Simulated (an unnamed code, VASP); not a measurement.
WS2: VASP beside the unnamed code

```
CELL_PARAMETERS angstrom
3.30337 0.00000 0.00000
-1.65168 2.86080 0.00000
0.00000 0.00000 24.74951
ATOMIC_POSITIONS crystal
W 0.33333 0.66667 0.63457
W 0.66667 0.33333 0.36543
S 0.33333 0.66667 0.29897
S 0.66667 0.33333 0.56805
S 0.33333 0.66667 0.43195
S 0.66667 0.33333 0.70103
```

Change from the starting cell: equal engineering shear yz, xz and xy +0.0000, equal normal strain along x, y and z +0.0500.

Alike in both runs: task single point; functional PBEsol; k mesh 12 × 12 × 2; occupations gaussian, width 0.05 eV; no spin polarisation.

|  | VASP | unnamed code |
| --- | --- | --- |
| version | VASP 6.6.1 | unnamed code |
| potentials or method | VASP PAW PBE potentials, release 64 (W_sv, S) | scalar-relativistic, plane waves, PAW |
| plane-wave cutoff (eV) | 500 | 420 |
| valence electrons in the cell | 52 | 52 |

VASP gave:

| Quantity | Value |
| --- | --- |
| gap on the k mesh at the Fermi level (eV) | 1.43 |
| least direct gap on the mesh (eV) | 1.57 |
| rms of the force components (eV/Å) | 1.016 |

Task: Which values does the unnamed code return?

Result: gap on the k mesh at the Fermi level (eV): 1.42; least direct gap on the mesh (eV): 1.57; rms of the force components (eV/Å): 1.023.

VASP's potentials were made for PBE, not for PBEsol, and the unnamed code warns of the same on its side. Atom by atom the forces differ by 0.007 eV/Å (rms over components). With one functional, cell and mesh, what is left measures potentials, basis and numerics.

Spin-orbit coupling is off throughout.

How long it took:

|  | VASP | unnamed code |
| --- | --- | --- |
| wall time | not given | 18 s |
| run on | 1 core | 2 threads |
| processor | virtual AMD Turin | Arm Neoverse N1 |
| launch command | `mpirun -np 1 vasp_std > vasp.out` | `dft run input.yaml --threads 2 --pin off --max-ram 4096MiB --backend cpu --events-out ev --progress --plain --runs-dir out` |

Each time is that of a single run on a shared host, so it is rough. A time includes anything else that the run computed. The unnamed code was a development build. These times show the scale of the cost.
